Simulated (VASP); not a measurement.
# Al5Ga3N8 (P1) in VASP: relaxation of volume and atoms at fixed shape with PBEsol

Aim: the relaxation of volume and atoms at fixed shape of Al5Ga3N8 with PBEsol.

Program: VASP 6.6.1. These are calculated values, not measurements. Logs are shortened: lines on timing, memory, paths and dates and some standing lists are left out, and cuts for length are marked.

## (1) The cell of the first run

The typed cell holds 64 atoms: a = 8.847 Å, b = 8.847 Å, c = 8.847 Å, α = 90.00°, β = 90.00°, γ = 90.00°.

## (2) Relaxation of volume and atoms at fixed shape, PBEsol

INCAR reads:

```
ALGO = Normal
EDIFF = 1E-6
EDIFFG = -0.03
ENCUT = 600
GGA = PS
IBRION = 2
ISIF = 8
ISMEAR = -1
ISYM = 0
LASPH = True
LCHARG = False
LREAL = Auto
LWAVE = False
NCORE = 4
NELM = 80
NSW = 100
PREC = Accurate
SIGMA = 0.05
```

KPOINTS reads:

```
Automatic mesh
0
Gamma
  1 1 1
  0.25 0.25 0.25
```

POSCAR reads:

```
Al5Ga3N8
1.0
    8.8469470000      0.0000000000      0.0000000000
    0.0000000000      8.8469470000      0.0000000000
    0.0000000000      0.0000000000      8.8469470000
Ga Al N
12 20 32
Direct
    0.0023260000      0.0017460000      0.9942800000
    0.9942000000      0.9997630000      0.5017380000
    0.9959740000      0.4968750000      0.0012500000
    0.0020240000      0.5043780000      0.4966530000
    0.2541210000      0.2501670000      0.9975730000
    0.2507330000      0.2503890000      0.5037230000
    0.2485070000      0.4959830000      0.2573910000
    0.2486200000      0.4979680000      0.7503480000
    0.7478270000      0.9986260000      0.7519140000
    0.0010200000      0.2461760000      0.7479010000
    0.5015520000      0.2506030000      0.7539150000
    0.4984950000      0.7460320000      0.2494170000
    0.4965950000      0.0013540000      0.0054060000
    0.4996230000      0.0024880000      0.4988960000
    0.4974990000      0.4990710000      0.9997170000
    0.4970970000      0.4998000000      0.4985630000
    0.2489390000      0.7496750000      0.9960450000
    0.2511720000      0.7530950000      0.4994000000
    0.7530330000      0.2504060000      0.0005970000
    0.7496950000      0.2497880000      0.5025690000
    0.7507370000      0.7456170000      0.0031760000
    0.7536830000      0.7478420000      0.4994010000
    0.2502250000      0.9975800000      0.2494440000
    0.2515890000      0.9969900000      0.7463330000
    0.7488440000      0.9981720000      0.2517870000
    0.7515470000      0.4998920000      0.2490480000
    0.7494610000      0.4952280000      0.7487690000
    0.0009970000      0.2479060000      0.2462960000
    0.9994570000      0.7516510000      0.2516100000
    0.9992970000      0.7515460000      0.7474040000
    0.5008140000      0.2472630000      0.2472440000
    0.5005090000      0.7514030000      0.7497230000
    0.1256770000      0.1250090000      0.1245660000
    0.1267170000      0.1235980000      0.6237750000
    0.1279240000      0.6211730000      0.1223240000
    0.1302230000      0.6224120000      0.6268700000
    0.6262070000      0.1266310000      0.1296010000
    0.6266040000      0.1247120000      0.6257710000
    0.6251260000      0.6261730000      0.1229810000
    0.6235550000      0.6209620000      0.6227780000
    0.3717290000      0.3749900000      0.1237270000
    0.3733290000      0.3709460000      0.6271170000
    0.3709980000      0.8712970000      0.1245040000
    0.3785140000      0.8773150000      0.6228940000
    0.8730190000      0.3744180000      0.1286090000
    0.8751110000      0.3721080000      0.6237260000
    0.8734350000      0.8757950000      0.1281160000
    0.8751110000      0.8755130000      0.6278440000
    0.3755490000      0.1260810000      0.3765760000
    0.3774490000      0.1262350000      0.8734140000
    0.3741240000      0.6227130000      0.3748020000
    0.3715250000      0.6270610000      0.8781560000
    0.8730230000      0.1233530000      0.3712180000
    0.8776050000      0.1270460000      0.8739230000
    0.8730290000      0.6243650000      0.3786450000
    0.8732220000      0.6250620000      0.8777230000
    0.1226730000      0.3775230000      0.3748030000
    0.1235110000      0.3766010000      0.8767770000
    0.1264900000      0.8745310000      0.3732870000
    0.1257490000      0.8737350000      0.8798920000
    0.6265240000      0.3751540000      0.3722650000
    0.6249860000      0.3742940000      0.8764750000
    0.6239970000      0.8759400000      0.3782870000
    0.6209580000      0.8723110000      0.8761200000
```

Potentials or basis: VASP PAW PBE potentials, release 64 (Ga_d, Al, N).

The run is started by

```bash
$ cat potpaw_PBE.64/Ga_d/POTCAR potpaw_PBE.64/Al/POTCAR potpaw_PBE.64/N/POTCAR > POTCAR
$ mpirun -np 4 vasp_std > vasp.out
```

OUTCAR:

```text
EDIFF = 1E-6
   EDIFFG = -0.03
   ENCUT = 600
   GGA = PS
   IBRION = 2
   ISIF = 8
   ISMEAR = -1
   ISYM = 0
   LASPH = True
   LREAL = Auto
   NELM = 80
   NSW = 100
   PREC = Accurate

 ion  position               nearest neighbor table
   1  0.002  0.002  0.994-  60 1.87  54 1.89  33 1.93  47 1.99  30 3.11  24 3.11  19 3.12  28 3.12
                            17 3.12
   2  0.994  1.000  0.502-  48 1.89  53 1.92  34 1.93  59 1.97  22 3.08  30 3.09  20 3.09  25 3.10
                            29 3.12  24 3.14
   3  0.996  0.497  0.001-  58 1.90  45 1.90  56 1.91  35 1.93  19 3.06  26 3.08  21 3.09  28 3.09
                            27 3.12
   4  0.002  0.504  0.497-  55 1.88  57 1.89  36 1.92  46 1.97  22 3.08  29 3.08  18 3.11  30 3.12
                            26 3.12
   5  0.254  0.250  0.998-  41 1.88  50 1.90  58 1.93  33 1.94  13 3.07  15 3.08  31 3.11  28 3.14

   6  0.251  0.250  0.504-  42 1.87  34 1.89  49 1.92  57 1.96  16 3.10  24 3.10  14 3.11
   7  0.249  0.496  0.257-  57 1.85  51 1.89  41 1.93  35 1.95  16 3.06  28 3.10  18 3.12  31 3.14

   8  0.249  0.498  0.750-  36 1.87  58 1.91  42 1.92  52 1.94  17 3.11  15 3.12  16 3.13
   9  0.748  0.999  0.752-  38 1.91  48 1.91  64 1.93  54 1.94  32 3.09  30 3.12  20 3.13  19 3.13
                            14 3.14
  10  0.001  0.246  0.748-  54 1.88  34 1.90  46 1.92  58 1.95  20 3.11  24 3.13  27 3.13  19 3.13

  11  0.502  0.251  0.754-  50 1.88  62 1.89  42 1.92  38 1.94  27 3.08  15 3.09  19 3.12  20 3.12
                            13 3.13
  12  0.498  0.746  0.249-  39 1.91  51 1.91  43 1.93  63 1.96  16 3.10  15 3.11  18 3.11  21 3.12
                            26 3.12  13 3.12  23 3.13
  13  0.497  0.001  0.005-  43 1.92  50 1.92  37 1.94  64 1.96  31 3.05  23 3.07   5 3.07  25 3.12
                            12 3.12  17 3.12  11 3.13  24 3.15  19 3.16  32 3.16  21 3.19
  14  0.500  0.002  0.499-  49 1.89  44 1.89  63 1.90  38 1.92  24 3.10  25 3.11  31 3.11   6 3.11
                            20 3.11  18 3.11  23 3.12   9 3.14  32 3.14  22 3.18
  15  0.497  0.499  1.000-  41 1.91  62 1.92  52 1.92  39 1.93   5 3.08  11 3.09  12 3.11   8 3.12
                            17 3.12  31 3.12  21 3.13  32 3.14  27 3.15  26 3.15  19 3.15
  16  0.497  0.500  0.499-  51 1.89  40 1.90  61 1.94  42 1.95   7 3.06  12 3.10   6 3.10  18 3.12
                             8 3.13  27 3.14  20 3.14  32 3.15  31 3.15  26 3.15  22 3.16
  17  0.249  0.750  0.996-  52 1.85  60 1.86  43 1.90  35 1.92  24 3.11   8 3.11  32 3.11  30 3.12
                             1 3.12  15 3.12  13 3.12  23 3.14  29 3.16
  18  0.251  0.753  0.499-  59 1.90  44 1.92  51 1.93  36 1.94  24 3.07  23 3.09  12 3.11  14 3.11
                             4 3.11  16 3.12   7 3.12  29 3.12  32 3.13  30 3.13
  19  0.753  0.250  0.001-  45 1.90  54 1.91  62 1.92  37 1.94   3 3.06  28 3.09  27 3.11  26 3.11
                             1 3.12  11 3.12  31 3.12   9 3.13  10 3.13  25 3.15  15 3.15  13 3.16
  20  0.750  0.250  0.503-  46 1.88  38 1.90  61 1.94  53 1.95  27 3.08   2 3.09  10 3.11  14 3.11
                            11 3.12   9 3.13  25 3.14  16 3.14  26 3.15  31 3.15  28 3.18
  21  0.751  0.746  0.003-  39 1.86  56 1.88  47 1.93  64 1.96  26 3.08   3 3.09  29 3.11  12 3.12
                            15 3.13  25 3.14  32 3.15  30 3.16  27 3.16  13 3.19
  22  0.754  0.748  0.499-  55 1.86  48 1.93  63 1.94  40 1.94   4 3.08   2 3.08  29 3.09  30 3.09
                            25 3.12  26 3.12  27 3.14  32 3.15  16 3.16  14 3.18
  23  0.250  0.998  0.249-  59 1.89  43 1.90  33 1.92  49 1.95  13 3.07  18 3.09  29 3.11  14 3.12
                            28 3.13  12 3.13  31 3.13  17 3.14
  24  0.252  0.997  0.746-  44 1.89  34 1.91  50 1.95  60 1.96  18 3.07  32 3.09  14 3.10   6 3.10
                            17 3.11   1 3.11  30 3.11  10 3.13   2 3.14  13 3.15
  25  0.749  0.998  0.252-  53 1.88  47 1.89  37 1.91  63 1.91   2 3.10  14 3.11  29 3.11  31 3.11
                            22 3.12  13 3.12  21 3.14  28 3.14  20 3.14  19 3.15
  26  0.752  0.500  0.249-  45 1.88  61 1.91  55 1.92  39 1.93  21 3.08   3 3.08  19 3.11   4 3.12
                            22 3.12  12 3.12  29 3.13  28 3.14  31 3.15  15 3.15  20 3.15  16 3.15
  27  0.749  0.495  0.749-  62 1.91  46 1.91  40 1.93  56 1.95  20 3.08  11 3.08  19 3.11   3 3.12
                            10 3.13  22 3.14  16 3.14  15 3.15  21 3.16  32 3.16  30 3.17
  28  0.001  0.248  0.246-  33 1.89  45 1.90  53 1.93  57 1.94  19 3.09   3 3.09   7 3.10   1 3.12
                            23 3.13  26 3.14   5 3.14  25 3.14  20 3.18
  29  0.999  0.752  0.252-  59 1.90  47 1.91  55 1.94  35 1.98   4 3.08  22 3.09  23 3.11  25 3.11
                            21 3.11   2 3.12  18 3.12  26 3.13  17 3.16
  30  0.999  0.752  0.747-  48 1.88  36 1.95  60 1.95  56 1.96  22 3.09   2 3.09   1 3.11  24 3.11
                             4 3.12  17 3.12   9 3.12  18 3.13  21 3.16  27 3.17
  31  0.501  0.247  0.247-  37 1.86  49 1.92  61 1.93  41 1.94  13 3.05   5 3.11  14 3.11  25 3.11
                            19 3.12  15 3.12  23 3.13   7 3.14  26 3.15  16 3.15  20 3.15
  32  0.501  0.751  0.750-  64 1.88  44 1.91  40 1.94  52 1.95  24 3.09   9 3.09  17 3.11  18 3.13
                            14 3.14  15 3.14  16 3.15  22 3.15  21 3.15  27 3.16  13 3.16
  33  0.126  0.125  0.125-  28 1.89  23 1.92   1 1.93   5 1.94
  34  0.127  0.124  0.624-   6 1.89  10 1.90  24 1.91   2 1.93
  35  0.128  0.621  0.122-  17 1.92   3 1.93   7 1.95  29 1.98
  36  0.130  0.622  0.627-   8 1.87   4 1.92  18 1.94  30 1.95
  37  0.626  0.127  0.130-  31 1.86  25 1.91  13 1.94  19 1.94
[... 233 lines left out ...]
   NFREE  =      1    steps in history (QN), initial steepest desc. (CG)
   ISIF   =      8    stress and relaxation
   ISYM   =      0    0-nonsym 1-usesym 2-fastsym
   POTIM  = 0.5000    time-step for ionic-motion
   TEBEG  =    0.0;   TEEND  =   0.0 temperature during run
   PSTRESS=    0.0 pullay stress
   NELECT =     376.0000    total number of electrons
   NUPDOWN=      -1.0000    fix difference up-down
   EMIN   =  10.00;   EMAX   =-10.00  energy-range for DOS
   EFERMI =   0.00;   METHOD = LEGACY
   ISMEAR =    -1;   SIGMA  =   0.05  broadening in eV -4-tet -1-fermi 0-gaus
   EFERMI_NEDOS =   21; number of points for ismear=-14 and -15
   IALGO  =     38    algorithm
   IMIX   =      4    mixing-type and parameters
     AMIX     =   0.40;   BMIX     =  1.00
     AMIX_MAG =   1.60;   BMIX_MAG =  1.00
  volume/ion in A,a.u.               =      10.82        73.01
  Fermi-wavevector in a.u.,A,eV,Ry     =   1.335603  2.523924 24.270550  1.783835
  Thomas-Fermi vector in A             =   2.464294
   LORBIT       =      0    0 simple, 1 ext, 2 COOP (PROOUT), +10 PAW based schemes
   GGA     = PS    functional components
   LHFCALC =     F    Hartree Fock is set to
   AEXX    =    0.0000 exact exchange contribution
   IVDW    =     0    specifies the selected vdW correction
   LEPSILON=     F    determine dielectric tensor
   LRPA    =     F    only Hartree local field effects (RPA)
 conjugate gradient relaxation of ions
 non-spin polarized calculation
  energy-cutoff  :      600.00
  volume of cell :      692.44
 maximum number of plane-waves:     23126
 NGX is ok and might be reduce to    70

--------------------------------------- Ionic step        1  -------------------------------------------

 number of electron     376.0000017 magnetization

 Free energy of the ion-electron system (eV)
  ---------------------------------------------------
  ext. energy  EPLUGINS =         0.00000000
  ---------------------------------------------------
  free energy    TOTEN  =      -468.11971670 eV

  energy without entropy =     -468.11971670  energy(sigma->0) =     -468.11971670

------------------------ aborting loop because EDIFF is reached ----------------------------------------

  FORCE on cell =-STRESS in cart. coord.  units (eV):
  Direction    XX          YY          ZZ          XY          YZ          ZX
  --------------------------------------------------------------------------------------
  -------------------------------------------------------------------------------------
  Total        1.4702617      1.2011120      1.0784254     -1.2710769      0.1232315     -1.3361775
  in kB        3.4019267      2.7791618      2.4952865     -2.9410481      0.2851361     -3.0916795
  external PRESSURE =       2.8921250 kB  Pullay stress =       0.0000000 kB
[... 275 lines left out ...]
  FREE ENERGIE OF THE ION-ELECTRON SYSTEM (eV)
  ---------------------------------------------------
  free  energy   TOTEN  =      -469.4199226236 eV

  energy  without entropy=     -469.4199226236  energy(sigma->0) =     -469.41992262

[... ionic steps 4 to 9 ...]

--------------------------------------- Ionic step       10  -------------------------------------------

 number of electron     375.9999978 magnetization

------------------------ aborting loop because EDIFF is reached ----------------------------------------
[... 191 lines left out ...]
--------------------------------------- Ionic step       12  -------------------------------------------

 number of electron     375.9999979 magnetization

 Free energy of the ion-electron system (eV)
  ---------------------------------------------------
  ext. energy  EPLUGINS =         0.00000000
  ---------------------------------------------------
  free energy    TOTEN  =      -469.66990895 eV

  energy without entropy =     -469.66990895  energy(sigma->0) =     -469.66990895

 E-fermi :   6.7867     XC(G=0): -11.4406

 val. band max:        5.5345158734   @ k =   0.2500  -0.2500   0.2500
 cond. band min:       9.6004107856   @ k =   0.2500  -0.2500   0.2500
 fundamental gap:      4.0658949123
 Fermi energy:         6.7867248822

 k-point     1 :       0.2500    0.2500    0.2500
  band No.  band energies     occupation
      1      -9.5661      2.00000
      2      -9.1685      2.00000
      3      -9.1164      2.00000
      4      -9.0713      2.00000
      5      -8.9214      2.00000
      6      -8.8440      2.00000
[... 801 lines left out ...]
    199      11.1958      0.00000
    200      11.2296      0.00000
 [bands above 200 left out]

------------------------ aborting loop because EDIFF is reached ----------------------------------------

  FORCE on cell =-STRESS in cart. coord.  units (eV):
  Direction    XX          YY          ZZ          XY          YZ          ZX
  --------------------------------------------------------------------------------------
  -------------------------------------------------------------------------------------
  Total       -0.1488676     -0.1806111     -0.0618027      0.0183892     -0.0051071     -0.0075368
  in kB       -0.3450914     -0.4186765     -0.1432654      0.0426281     -0.0118388     -0.0174712
  external PRESSURE =      -0.3023444 kB  Pullay stress =       0.0000000 kB
[... 79 lines left out ...]
  FREE ENERGIE OF THE ION-ELECTRON SYSTEM (eV)
  ---------------------------------------------------
  free  energy   TOTEN  =      -469.6699089547 eV

  energy  without entropy=     -469.6699089546  energy(sigma->0) =     -469.66990895

 reached required accuracy - stopping structural energy minimisation
```

Wall time 51 min (4 MPI ranks of Intel Xeon Platinum 8259CL at 2.50GHz (Skylake/Cascade Lake), shared host); peak memory 0.39 GiB.

Results:

```
Free energy                           : -469.6699 eV
Relaxed volume                        : 10.80 Å³/atom
Relaxed cell                          : a = 8.841 Å, b = 8.841 Å, c = 8.841 Å, α = 90.00°, β = 90.00°, γ = 90.00°
Space group after relaxing (to 0.1 Å) : P1 (No. 1)
Energy gained by relaxing             : 24.2 meV/atom
Ionic steps                           : 12
Pressure after relaxing               : 0.0 GPa
Largest force after relaxing          : 0.027 eV/Å
Band gap on the k mesh                : 4.07 eV
```

Forces in eV/Å, atoms in the order of the input:
```
Ga   0.005  0.002  0.007
Ga   0.010  0.016 -0.011
Ga   0.007  0.007  0.004
Ga  -0.003 -0.014 -0.001
Ga  -0.004  0.000  0.012
Ga  -0.001  0.006 -0.002
Ga   0.004  0.001  0.005
Ga  -0.003 -0.007  0.008
Ga  -0.001 -0.001 -0.009
Ga   0.008  0.012  0.007
Ga  -0.010  0.002 -0.008
Ga   0.005  0.004 -0.014
Al   0.005  0.016  0.001
Al  -0.018 -0.003  0.006
Al  -0.013 -0.007 -0.005
Al   0.009  0.003 -0.008
Al  -0.003  0.000 -0.002
Al  -0.011 -0.005  0.000
Al   0.002  0.004 -0.002
Al  -0.007 -0.004  0.008
Al   0.008 -0.001  0.000
Al   0.015 -0.004 -0.007
Al  -0.001 -0.007 -0.006
Al  -0.013  0.001  0.003
Al   0.007  0.012  0.006
Al  -0.005 -0.016 -0.008
Al  -0.003  0.000  0.000
Al   0.007  0.003 -0.007
Al   0.007 -0.003  0.003
Al   0.007 -0.006  0.007
Al  -0.001 -0.012  0.008
Al  -0.005  0.000  0.000
N    0.002 -0.009  0.010
N    0.003  0.010 -0.002
N    0.014  0.002 -0.005
N   -0.004 -0.012  0.007
N    0.005  0.014 -0.004
N   -0.010 -0.009  0.003
N    0.003 -0.016 -0.012
N    0.005  0.000 -0.002
N    0.007 -0.010  0.006
N   -0.002  0.005 -0.005
N   -0.003  0.016 -0.014
N   -0.026 -0.002  0.008
N   -0.003 -0.005 -0.006
N   -0.008 -0.001  0.010
N   -0.001  0.000  0.010
N    0.024 -0.005 -0.005
N   -0.017 -0.005  0.006
N   -0.008  0.003 -0.005
N    0.008  0.009  0.002
N    0.000 -0.004 -0.005
N    0.011  0.018  0.000
N    0.003  0.000  0.006
N   -0.001 -0.021  0.010
N    0.000  0.001 -0.011
N   -0.008  0.003  0.000
N    0.003  0.002  0.007
N    0.008 -0.003  0.002
N   -0.011  0.004 -0.001
N    0.006 -0.003 -0.002
N   -0.003  0.001 -0.007
N    0.000  0.006  0.019
N   -0.003  0.006 -0.014
```

The path:
```csv
step,energy change (eV),largest force (eV/Å),pressure (GPa),volume (Å³)
1,0.0000,2.1159,0.29,692.44
2,-1.2034,1.0401,-0.81,694.40
3,-1.3002,0.7632,-0.76,693.97
4,-1.4851,0.3164,0.53,689.29
5,-1.4852,0.3149,0.50,689.38
6,-1.5334,0.1667,-0.10,691.44
7,-1.5334,0.1689,-0.12,691.46
8,-1.5455,0.0687,-0.04,691.20
9,-1.5456,0.0759,-0.03,691.16
10,-1.5488,0.0359,0.07,690.92
11,-1.5489,0.0493,0.05,690.86
12,-1.5502,0.0271,-0.03,691.16
```

Final structure:
```
CELL_PARAMETERS angstrom
8.84149 0.00000 0.00000
0.00000 8.84149 0.00000
0.00000 0.00000 8.84149
ATOMIC_POSITIONS crystal
Ga 0.99970 0.99748 0.00159
Ga 0.99895 0.99731 0.49852
Ga 0.99706 0.50096 0.00130
Ga 0.99765 0.50166 0.49934
Ga 0.25173 0.24793 0.00162
Ga 0.25149 0.24773 0.49873
Ga 0.25081 0.50046 0.25010
Ga 0.25156 0.50266 0.75011
Ga 0.74791 0.99758 0.75047
Ga 0.99794 0.24903 0.74964
Ga 0.50196 0.24921 0.75067
Ga 0.50081 0.75010 0.25040
Al 0.50031 0.99808 0.00148
Al 0.50042 0.99850 0.49928
Al 0.50213 0.50067 0.00044
Al 0.50239 0.50022 0.49999
Al 0.25083 0.75046 0.99997
Al 0.25111 0.75118 0.50041
Al 0.74788 0.24982 0.00271
Al 0.74856 0.25006 0.49778
Al 0.74887 0.74895 0.00059
Al 0.74833 0.74879 0.50004
Al 0.25086 0.99845 0.25036
Al 0.25186 0.99621 0.75010
Al 0.74872 0.99940 0.24994
Al 0.74882 0.49943 0.25052
Al 0.74830 0.50117 0.75026
Al 0.99739 0.24851 0.25018
Al 0.99867 0.75028 0.25023
Al 0.99942 0.74966 0.75051
Al 0.50218 0.24876 0.25021
Al 0.50030 0.74952 0.75012
N 0.12456 0.12400 0.13190
N 0.12764 0.12011 0.62798
N 0.12462 0.63087 0.12501
N 0.12462 0.63110 0.62444
N 0.62439 0.12324 0.12505
N 0.62533 0.12407 0.61874
N 0.62793 0.62194 0.12334
N 0.62440 0.62503 0.62527
N 0.38219 0.37499 0.12530
N 0.37832 0.37743 0.62239
N 0.37233 0.87689 0.12295
N 0.37681 0.87428 0.62455
N 0.87121 0.37180 0.12896
N 0.86778 0.37504 0.62456
N 0.87057 0.87116 0.12823
N 0.87395 0.86817 0.62518
N 0.37925 0.12059 0.37113
N 0.37611 0.11776 0.87488
N 0.37580 0.62485 0.38151
N 0.37907 0.62792 0.87924
N 0.87120 0.12645 0.37238
N 0.87071 0.12629 0.87911
N 0.87047 0.62829 0.37124
N 0.87126 0.62820 0.87199
N 0.12133 0.37166 0.37241
N 0.12518 0.37513 0.87558
N 0.12824 0.87102 0.37154
N 0.12748 0.87112 0.87231
N 0.62446 0.37521 0.37472
N 0.62833 0.37759 0.87854
N 0.62808 0.87724 0.37802
N 0.62134 0.87088 0.87903
```

Levels at points of the mesh, in eV from the valence-band top:
```tsv
k point	band 186	band 187	band 188	band 189	band 190	band 191
(0.25, 0.25, 0.25)	-0.23	-0.03	-0.01	4.08	4.08	4.09
```

Caveat: the PAW data sets were made with another functional, which shifts forces and pressure a little; a shifted mesh leaves out Γ, where band edges can lie. A k mesh can miss the band edges.
